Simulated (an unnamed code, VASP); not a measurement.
# F in VASP and in the unnamed code

Contents of INCAR:

```
SYSTEM = F
PREC = Accurate
ENCUT = 520
EDIFF = 1E-6
ISMEAR = 0
SIGMA = 0.05
LREAL = .FALSE.
LASPH = .TRUE.
NELM = 80
ALGO = Normal
ISIF = 2
LWAVE = .FALSE.
LCHARG = .FALSE.
GGA = PE
IVDW = 12
NBANDS = 22
```

File KPOINTS:

```
Automatic mesh
0
G
  8 8 4
  0 0 0
```

POSCAR

```
F
1.0
    2.9439803403     -1.8711787315      0.3106868837
    2.9439803403      1.8711787315      0.3106868837
   -0.8733179571      0.0000000000      7.0481604674
F
4
Direct
    0.9138648456      0.5855481450      0.0939279973
    0.4144518550      0.0861351544      0.4060720027
    0.0861351544      0.4144518550      0.9060720027
    0.5855481450      0.9138648456      0.5939279973
```

Input for the unnamed code:

```yaml
crystal:
  lattice:
    - [2.9439803403, -1.8711787315, 0.3106868837]
    - [2.9439803403, 1.8711787315, 0.3106868837]
    - [-0.8733179571, 0.0, 7.0481604674]
  atoms:
    - { symbol: F, position: [0.9138648456, 0.585548145, 0.0939279973] }
    - { symbol: F, position: [0.414451855, 0.0861351544, 0.4060720027] }
    - { symbol: F, position: [0.0861351544, 0.414451855, 0.9060720027] }
    - { symbol: F, position: [0.585548145, 0.9138648456, 0.5939279973] }
basis:
  ecutwfc: 520.0
kpoints:
  mp_grid: { grid: [8, 8, 4] }
hamiltonian:
  xc: pbe
  dispersion: d3bj
scf:
  occupations: { method: gaussian, width: 0.05 }
output:
  forces: true
  stress: true
  eigenvalues: true
```

Alike in both runs: task single point; functional PBE; dispersion D3(BJ); k mesh 8 × 8 × 4; occupations gaussian, width 0.05 eV; no spin polarisation.

```csv
,VASP,unnamed code
version,VASP 6.6.1,unnamed code
potentials or method,"VASP PAW PBE potentials, release 64 (F)","scalar-relativistic, plane waves, PAW"
plane-wave cutoff (eV),520,520
valence electrons in the cell,28,28
```

|  | VASP | unnamed code | unnamed code less VASP |
| --- | --- | --- | --- |
| gap on the k mesh at the Fermi level (eV) | 2.37 | 2.43 | +0.061 |
| least direct gap on the mesh (eV) | 2.37 | 2.43 | +0.061 |
| pressure (GPa) | -3.8 | -3.9 | -0.11 |
| traceless stress, the component that is largest in VASP (GPa) | -4.40 | -5.18 | -0.776 |
| rms of the force components (eV/Å) | 0.872 | 1.026 | +0.1542 |

Atom by atom the forces differ by 0.154 eV/Å (rms over components).

Time and hardware:

|  | VASP | unnamed code |
| --- | --- | --- |
| wall time | not given | 5 s |
| run on | 1 core | 1 thread |
| processor | Intel Xeon 6975P-C (Granite Rapids) | Arm Neoverse V2 |
| launch command | `mpirun -np 1 vasp_std > vasp.out` | `dft run input.yaml --threads 1 --pin off --max-ram 2048MiB --backend cpu --events-out ev --progress --plain --runs-dir out` |

Each time is that of a single run on a host shared with other jobs, which can slow it. A time includes anything else that the run computed. The unnamed code was a development build.
